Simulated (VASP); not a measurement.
Write the native input for VASP 6.6.1 that does the following.

```yaml
Task: single point
Functional: PBE
Potentials_or_basis: VASP PAW PBE potentials, release 64 (Ti_sv, C)
Cutoff: 600 eV
k_mesh: 6 × 6 × 4
Occupations: gaussian, width 0.1 eV
Spin: no spin polarisation
Dipole_correction: no
Further_INCAR_settings: ALGO = Normal; EDIFF = 1e-06; NBANDS = 37
```

The structure of Ti2C lies in POSCAR:

```
Ti2C
1.0
    3.3160851426      0.0000000000      0.0000000000
    0.0000000000      3.3160851426      0.0000000000
    0.0000000000      0.0000000000      6.3368644111
Ti C
4 2
Direct
    0.0000000000      0.0000000000      0.0000000000
    0.5000000000      0.5000000000      0.0000000000
    0.0000000000      0.5000000000      0.3674393789
    0.5000000000      0.0000000000      0.6325606211
    0.0000000000      0.5000000000      0.7306954649
    0.5000000000      0.0000000000      0.2693045351
```

These files were run (other wordings do the same):

INCAR

```
  ALGO = Normal
  EDIFF = 1E-6
  ENCUT = 600
  GGA = PE
  GGA_COMPAT = False
  ISIF = 2
  ISMEAR = 0
  LASPH = True
  LCHARG = True
  LELF = True
  LREAL = False
  LVHAR = True
  LWAVE = False
  NBANDS = 37
  NELM = 120
  PREC = Accurate
  SIGMA = 0.1
```

KPOINTS

```
k-points
0
Gamma
  6 6 4
```

Potentials or basis: VASP PAW PBE potentials, release 64 (Ti_sv, C).

Run with:

```bash
$ cat potpaw_PBE.64/Ti_sv/POTCAR potpaw_PBE.64/C/POTCAR > POTCAR
$ mpirun -np 1 vasp_std > vasp.out
```

It gave:

- Pressure: 0.0 GPa
- Largest force: 0.007 eV/Å
- Band gap on the k mesh: zero (band 28 reaches 10.40 eV, above the bottom of band 29 at 9.41 eV)

Wall time 70 s on 1 thread of Intel(R) Xeon(R) Platinum 8488C (Sapphire Rapids), with other jobs on the host, peak memory 0.23 GiB.
